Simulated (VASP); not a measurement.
# BN (F-43m) in VASP: further runs

BN is run at these levels: r2SCAN+rVV10; tasks: single point.

Program: VASP 6.6.1. These are calculated values, not measurements. Logs are shortened: lines on timing, memory, paths and dates and some standing lists are left out, and cuts for length are marked.

### 1 The cell of the first run

Symmetry: F-43m, No. 216, cubic system. Conventional cell: a = 3.570 Å, b = 3.570 Å, c = 3.570 Å, α = 90.00°, β = 90.00°, γ = 90.00°. Within 2.1 Å of B (site symmetry -43m) lie 4 N at 1.55 Å. N (site symmetry -43m) has 4 B at 1.55 Å within 2.1 Å.

### 2 Single point, r2SCAN+rVV10 (5.69 Å³/atom)

Contents of POSCAR:

```
BN
1.0
    0.0000000000      1.7851977116      1.7851977116
    1.7851977116      0.0000000000      1.7851977116
    1.7851977116      1.7851977116      0.0000000000
B N
1 1
Direct
    0.0000000000      0.0000000000      0.0000000000
    0.2500000000      0.2500000000      0.2500000000
```

Contents of INCAR.step1:

```
PREC = Accurate
ENCUT = 660
ISMEAR = 0
SIGMA = 0.02
LREAL = F
LASPH = T
NELM = 120
NBANDS = 11
GGA = PE
ALGO = Normal
EDIFF = 1E-5
LWAVE = T
LCHARG = F
GGA_COMPAT = F
```

Contents of INCAR.step2:

```
PREC = Accurate
ENCUT = 660
EDIFF = 1E-6
ISMEAR = 0
SIGMA = 0.02
LREAL = F
LASPH = T
NELM = 120
ALGO = Normal
ISIF = 2
LWAVE = F
LCHARG = F
METAGGA = R2SCAN
LMIXTAU = T
LUSE_VDW = T
IVDW_NL = 2
BPARAM = 11.95
CPARAM = 0.0093
NBANDS = 11
ISTART = 1
GGA_COMPAT = F
```

Contents of KPOINTS:

```
regular mesh
0
Gamma
  12 12 12
```

Potentials or basis: VASP PAW PBE potentials, release 64 (B, N).

The run is started by

```bash
$ cat potpaw_PBE.64/B/POTCAR potpaw_PBE.64/N/POTCAR > POTCAR
$ cp INCAR.step1 INCAR
$ mpirun -np 1 vasp_std > vasp.out
$ cp INCAR.step2 INCAR
$ mpirun -np 1 vasp_std > vasp.out
```

OUTCAR:

```text
PREC = Accurate
   ENCUT = 660
   EDIFF = 1E-6
   ISMEAR = 0
   LREAL = F
   LASPH = T
   NELM = 120
   ISIF = 2
   METAGGA = R2SCAN
   IVDW_NL = 2
   BPARAM = 11.95
   ISTART = 1

 ion  position               nearest neighbor table
   1  0.000  0.000  0.000-   2 1.55   2 1.55   2 1.55   2 1.55
   2  0.250  0.250  0.250-   1 1.55   1 1.55   1 1.55   1 1.55

  LATTYP: Found a face centered cubic cell.
 ALAT       =     3.5703954232

  Lattice vectors:

 A1 = (   0.0000000000,   1.7851977116,   1.7851977116)
 A2 = (   1.7851977116,   0.0000000000,   1.7851977116)
 A3 = (   1.7851977116,   1.7851977116,   0.0000000000)

Analysis of symmetry for initial positions (statically):
=====================================================================
 Subroutine PRICEL returns:
 Original cell was already a primitive cell.

 Routine SETGRP: Setting up the symmetry group for a
 face centered cubic supercell.

 Subroutine GETGRP returns: Found 24 space group operations
 (whereof 24 operations were pure point group operations)
 out of a pool of 48 trial point group operations.

The static configuration has the point symmetry T_d .

Analysis of symmetry for dynamics (positions and initial velocities):
=====================================================================
 Subroutine PRICEL returns:
 Original cell was already a primitive cell.

 Routine SETGRP: Setting up the symmetry group for a
 face centered cubic supercell.

 Subroutine GETGRP returns: Found 24 space group operations
 (whereof 24 operations were pure point group operations)
 out of a pool of 48 trial point group operations.

The dynamic configuration has the point symmetry T_d .

 Subroutine INISYM returns: Found 24 space group operations
 (whereof 24 operations are pure point group operations),
 and found     1 'primitive' translations

----------------------------------------------------------------------------------------

                                     Primitive cell

  volume of cell :      11.3786

  direct lattice vectors                    reciprocal lattice vectors
     0.000000000  1.785197712  1.785197712    -0.280081022  0.280081022  0.280081022
     1.785197712  0.000000000  1.785197712     0.280081022 -0.280081022  0.280081022
     1.785197712  1.785197712  0.000000000     0.280081022  0.280081022 -0.280081022

  length of vectors
     2.524650815  2.524650815  2.524650815     0.485114561  0.485114561  0.485114561

  position of ions in fractional coordinates (direct lattice)
     0.000000000  0.000000000  0.000000000
     0.250000000  0.250000000  0.250000000

  ion indices of the primitive-cell ions
   primitive index   ion index
                 1           1
                 2           2

----------------------------------------------------------------------------------------

 KPOINTS: regular mesh

Automatic generation of k-mesh.
 Grid dimensions read from file:
 generate k-points for:   12   12   12

 Generating k-lattice:

  Cartesian coordinates                     Fractional coordinates (reciprocal lattice)
    -0.023340085  0.023340085  0.023340085     0.083333333  0.000000000  0.000000000
     0.023340085 -0.023340085  0.023340085     0.000000000  0.083333333  0.000000000
     0.023340085  0.023340085 -0.023340085     0.000000000  0.000000000  0.083333333

  Length of vectors
     0.040426213  0.040426213  0.040426213

  Shift w.r.t. Gamma in fractional coordinates (k-lattice)
     0.000000000  0.000000000  0.000000000

 Subroutine IBZKPT returns following result:
 ===========================================

 Found     72 irreducible k-points:

 Following reciprocal coordinates:
            Coordinates               Weight
  0.000000  0.000000  0.000000      1.000000
  0.083333  0.000000  0.000000      8.000000
  0.166667  0.000000  0.000000      8.000000
  0.250000  0.000000  0.000000      8.000000
  0.333333  0.000000  0.000000      8.000000
  0.416667  0.000000  0.000000      8.000000
[... 16 lines left out ...]
  0.500000  0.166667  0.000000     24.000000
 -0.416667  0.166667  0.000000     24.000000
 [... further k-points ...]
   k-points           NKPTS =     72   k-points in BZ     NKDIM =     72   number of bands    NBANDS=     11
   number of dos      NEDOS =    301   number of ions     NIONS =      2
   total plane-waves  NPLWV =  13824
   dimension x,y,z NGX =    24 NGY =   24 NGZ =   24
   dimension x,y,z NGXF=    48 NGYF=   48 NGZF=   48
   ions per type =               1   1
   NGX,Y,Z   is equivalent  to a cutoff of  15.80, 15.80, 15.80 a.u.
   NGXF,Y,Z  is equivalent  to a cutoff of  31.61, 31.61, 31.61 a.u.
 SYSTEM =  unknown system
   PREC   = accura    normal or accurate (medium, high low for compatibility)
   ISTART =      1    job   : 0-new  1-cont  2-samecut
   ICHARG =      0    charge: 1-file 2-atom 10-const
   ISPIN  =      1    spin polarized calculation?
   LNONCOLLINEAR =      F non collinear calculations
   LSORBIT =      F    spin-orbit coupling
   LASPH  =      T    aspherical Exc in radial PAW
   ENCUT  =  660.0 eV  48.51 Ry    6.96 a.u.   5.29  5.29  5.29*2*pi/ulx,y,z
   NELM   =    120;   NELMIN=  2; NELMDL=  0     # of ELM steps
   EDIFF  = 0.1E-05   stopping-criterion for ELM
   LREAL  =      F    real-space projection
   EDIFFG = 0.1E-04   stopping-criterion for IOM
   NSW    =      0    number of steps for IOM
   IBRION =     -1    ionic relax: 0-MD 1-quasi-New 2-CG
   NFREE  =      0    steps in history (QN), initial steepest desc. (CG)
   ISIF   =      2    stress and relaxation
   ISYM   =      2    0-nonsym 1-usesym 2-fastsym
   POTIM  = 0.5000    time-step for ionic-motion
   TEBEG  =    0.0;   TEEND  =   0.0 temperature during run
   PSTRESS=    0.0 pullay stress
   NELECT =       8.0000    total number of electrons
   NUPDOWN=      -1.0000    fix difference up-down
   EMIN   =  10.00;   EMAX   =-10.00  energy-range for DOS
   EFERMI =   0.00;   METHOD = LEGACY
   ISMEAR =     0;   SIGMA  =   0.02  broadening in eV -4-tet -1-fermi 0-gaus
   EFERMI_NEDOS =   21; number of points for ismear=-14 and -15
   IALGO  =     38    algorithm
   IMIX   =      4    mixing-type and parameters
     AMIX     =   0.40;   BMIX     =  1.00
     AMIX_MAG =   1.60;   BMIX_MAG =  1.00
  volume/ion in A,a.u.               =       5.69        38.39
  Fermi-wavevector in a.u.,A,eV,Ry     =   1.455711  2.750895 28.832033  2.119095
  Thomas-Fermi vector in A             =   2.572714
   LORBIT       =      0    0 simple, 1 ext, 2 COOP (PROOUT), +10 PAW based schemes
   METAGGA = R2SCAN    functional components
   LHFCALC =     F    Hartree Fock is set to
   AEXX    =    0.0000 exact exchange contribution
   IVDW_NL    =     2    kernel type
   BPARAM     =11.9500
   IVDW    =     0    specifies the selected vdW correction
   LEPSILON=     F    determine dielectric tensor
   LRPA    =     F    only Hartree local field effects (RPA)
 non-spin polarized calculation
 Gauss-broadening in eV      SIGMA  =   0.02
  energy-cutoff  :      660.00
  volume of cell :       11.38
 maximum number of plane-waves:       448
 NGX is ok and might be reduce to    24

 number of electron       8.0000000 magnetization

 Free energy of the ion-electron system (eV)
  ---------------------------------------------------
  ext. energy  EPLUGINS =         0.00000000
  ---------------------------------------------------
  free energy    TOTEN  =       -19.05834160 eV

  energy without entropy =      -19.05834160  energy(sigma->0) =      -19.05834160

 E-fermi :   7.9433     XC(G=0): -13.8778

 val. band max:        7.7109826192   @ k =   0.0000   0.0000   0.0000
 cond. band min:      12.6885725014   @ k =   0.5000   0.5000   0.0000
 fundamental gap:      4.9775898822
 Fermi energy:         7.9433073866

 k-point     1 :       0.0000    0.0000    0.0000
  band No.  band energies     occupation
      1     -14.0332      2.00000
      2       7.7110      2.00000
      3       7.7110      2.00000
      4       7.7110      2.00000
      5      17.4107      0.00000
      6      17.4107      0.00000
      7      17.4107      0.00000
      8      19.3867      0.00000
      9      34.5251      0.00000
     10      36.9025      0.00000
     11      36.9025      0.00000

 k-point     2 :       0.0833    0.0000    0.0000
  band No.  band energies     occupation
      1     -13.8528      2.00000
      2       6.7326      2.00000
      3       7.5166      2.00000
      4       7.5166      2.00000
      5      17.6829      0.00000
      6      17.7106      0.00000
      7      17.7106      0.00000
      8      19.9527      0.00000
      9      34.2283      0.00000
     10      34.7102      0.00000
     11      34.7102      0.00000

 k-point     3 :       0.1667    0.0000    0.0000
  band No.  band energies     occupation
      1     -13.3182      2.00000
      2       4.4773      2.00000
      3       7.0435      2.00000
      4       7.0435      2.00000
      5      18.0839      0.00000
      6      18.4045      0.00000
      7      18.4045      0.00000
      8      21.3364      0.00000
      9      33.0621      0.00000
     10      33.0621      0.00000
     11      33.5319      0.00000

 k-point     4 :       0.2500    0.0000    0.0000
  band No.  band energies     occupation
      1     -12.4552      2.00000
      2       1.8281      2.00000
      3       6.4967      2.00000
      4       6.4967      2.00000
      5      18.4356      0.00000
      6      19.0527      0.00000
      7      19.0527      0.00000
      8      22.7484      0.00000
      9      32.6750      0.00000
     10      32.6750      0.00000
     11      32.9418      0.00000

 k-point     5 :       0.3333    0.0000    0.0000
  band No.  band energies     occupation
      1     -11.3320      2.00000
      2      -0.7348      2.00000
      3       6.0300      2.00000
      4       6.0300      2.00000
      5      18.7276      0.00000
      6      19.3594      0.00000
      7      19.3594      0.00000
      8      23.7529      0.00000
      9      32.7661      0.00000
     10      33.6253      0.00000
     11      33.6253      0.00000
[... 211 lines left out ...]
 k-point    21 :       0.3333    0.1667    0.0000
  band No.  band energies     occupation
      1     -11.5101      2.00000
      2       1.1784      2.00000
      3       4.7182      2.00000
      4       5.0405      2.00000
      5      16.6450      0.00000
      6      21.3138      0.00000
      7      21.6655      0.00000
      8      21.7688      0.00000
      9      28.7657      0.00000
     10      36.3654      0.00000
     11      37.5638      0.00000

 k-point    22 :       0.4167    0.1667    0.0000
  band No.  band energies     occupation
      1     -10.3758      2.00000
      2      -1.0641      2.00000
      3       4.3419      2.00000
      4       4.5207      2.00000
      5      17.0496      0.00000
      6      21.3975      0.00000
      7      21.8267      0.00000
      8      22.7931      0.00000
      9      29.8249      0.00000
     10      36.1356      0.00000
     11      38.0493      0.00000

 k-point    23 :       0.5000    0.1667    0.0000
  band No.  band energies     occupation
      1      -9.3508      2.00000
      2      -2.7240      2.00000
      3       3.7096      2.00000
      4       4.6005      2.00000
      5      17.4034      0.00000
      6      21.3388      0.00000
      7      21.5314      0.00000
      8      24.2861      0.00000
      9      30.2271      0.00000
     10      36.4003      0.00000
     11      37.2758      0.00000

 k-point    24 :      -0.4167    0.1667    0.0000
  band No.  band energies     occupation
      1      -9.1560      2.00000
      2      -3.0084      2.00000
      3       3.2750      2.00000
      4       4.9423      2.00000
      5      17.8824      0.00000
      6      21.0938      0.00000
      7      21.1932      0.00000
      8      25.0186      0.00000
      9      30.5215      0.00000
     10      34.7350      0.00000
     11      36.7155      0.00000

 [... further k-points ...]

------------------------ aborting loop because EDIFF is reached ----------------------------------------

  FORCE on cell =-STRESS in cart. coord.  units (eV):
  Direction    XX          YY          ZZ          XY          YZ          ZX
  --------------------------------------------------------------------------------------
  -------------------------------------------------------------------------------------
  Total        0.9986871      0.9986871      0.9986871     -0.0000000     -0.0000000      0.0000000
  in kB      140.6212807    140.6212807    140.6212807     -0.0000000     -0.0000000      0.0000000
  external PRESSURE =     140.6212807 kB  Pullay stress =       0.0000000 kB

 VOLUME and BASIS-vectors are now :
 -----------------------------------------------------------------------------
  energy-cutoff  :      660.00
  volume of cell :       11.38
      direct lattice vectors                 reciprocal lattice vectors
     0.000000000  1.785197712  1.785197712    -0.280081022  0.280081022  0.280081022
     1.785197712  0.000000000  1.785197712     0.280081022 -0.280081022  0.280081022
     1.785197712  1.785197712  0.000000000     0.280081022  0.280081022 -0.280081022

 POSITION                                       TOTAL-FORCE (eV/Angst)
 -----------------------------------------------------------------------------------
      0.00000      0.00000      0.00000         0.000000      0.000000      0.000000
      0.89260      0.89260      0.89260        -0.000000     -0.000000     -0.000000
 -----------------------------------------------------------------------------------
    total drift:                                0.000000      0.000000      0.000000

  FREE ENERGIE OF THE ION-ELECTRON SYSTEM (eV)
  ---------------------------------------------------
  free  energy   TOTEN  =       -19.0583416032 eV

  energy  without entropy=      -19.0583416032  energy(sigma->0) =      -19.05834160
```

It took 68 s on 1 thread of Intel Xeon (Emerald Rapids), shared host; peak memory 0.21 GiB.

Results:

- Free energy: -19.0583 eV
- Pressure: 14.1 GPa
- Band gap on the k mesh: 4.98 eV (least direct gap 9.70 eV)

Levels at points of the mesh, in eV from the valence-band top:
| k point | band 1 | band 2 | band 3 | band 4 | band 5 | band 6 | band 7 | band 8 | band 9 |
| --- | --- | --- | --- | --- | --- | --- | --- | --- | --- |
| (0.00, 0.00, 0.00) | -21.74 | 0.00 | 0.00 | 0.00 | 9.70 | 9.70 | 9.70 | 11.68 | 26.81 |
| (0.50, 0.00, 0.00) | -17.26 | -11.46 | -2.09 | -2.09 | 11.27 | 11.66 | 11.66 | 16.77 | 25.40 |
| (0.50, 0.50, 0.00) | -15.78 | -9.59 | -5.30 | -5.30 | 4.98 | 10.00 | 19.86 | 19.86 | 22.84 |

Caveat: the cell stands under pressure; the PAW data sets were made with another functional, which shifts forces and pressure a little. r2SCAN opens gaps a little over a GGA but as a rule still falls short of measured ones.

### 3 Single point, r2SCAN+rVV10

This run uses another cell than the first one, of 5.91 Å³/atom.

Contents of POSCAR:

```
BN
1.0
    0.0000000000      1.8075000000      1.8075000000
    1.8075000000      0.0000000000      1.8075000000
    1.8075000000      1.8075000000      0.0000000000
B N
1 1
Direct
    0.0000000000      0.0000000000      0.0000000000
    0.2500000000      0.2500000000      0.2500000000
```

Contents of INCAR.step1:

```
SYSTEM = BN
  ALGO = Normal
  EDIFF = 1E-5
  ENCUT = 660
  GGA = PE
  GGA_COMPAT = .FALSE.
  ISMEAR = 0
  LASPH = .TRUE.
  LCHARG = .FALSE.
  LREAL = .FALSE.
  LWAVE = .TRUE.
  NBANDS = 11
  NELM = 120
  PREC = Accurate
  SIGMA = 0.1
```

Contents of INCAR.step2:

```
SYSTEM = BN
  ALGO = Normal
  BPARAM = 11.95
  CPARAM = 0.0093
  EDIFF = 1E-6
  ENCUT = 660
  GGA_COMPAT = .FALSE.
  ISIF = 2
  ISMEAR = 0
  ISTART = 1
  IVDW_NL = 2
  LASPH = .TRUE.
  LCHARG = .TRUE.
  LELF = .TRUE.
  LMIXTAU = .TRUE.
  LREAL = .FALSE.
  LUSE_VDW = .TRUE.
  LVHAR = .TRUE.
  LWAVE = .FALSE.
  METAGGA = R2SCAN
  NBANDS = 11
  NELM = 120
  PREC = Accurate
  SIGMA = 0.1
```

Contents of KPOINTS:

```
k-points
0
G
  8 8 8
  0 0 0
```

Potentials or basis: VASP PAW PBE potentials, release 64 (B, N).

The run is started by

```bash
$ cat potpaw_PBE.64/B/POTCAR potpaw_PBE.64/N/POTCAR > POTCAR
$ cp INCAR.step1 INCAR
$ mpirun -np 1 vasp_std > vasp.out
$ cp INCAR.step2 INCAR
$ mpirun -np 1 vasp_std > vasp.out
```

Run time: 36 s. Hardware: 1 thread of Intel Xeon 8481C, shared host; peak memory 0.21 GiB.

The run converged. Its results:

```
Free energy            : -19.0752 eV
Pressure               : -1.4 GPa
Band gap on the k mesh : 4.93 eV (least direct gap 9.52 eV)
```

Levels at points of the mesh, in eV from the valence-band top:
```tsv
k point	band 1	band 2	band 3	band 4	band 5	band 6	band 7	band 8
(0.00, 0.00, 0.00)	-21.30	0.00	0.00	0.00	9.52	9.52	9.52	11.03
(0.50, 0.00, 0.00)	-17.00	-11.10	-2.02	-2.02	10.76	11.45	11.45	16.36
(0.50, 0.50, 0.00)	-15.58	-9.33	-5.10	-5.10	4.93	9.78	19.25	19.25
```

Caveat: the PAW data sets were made with another functional, which shifts forces and pressure a little.
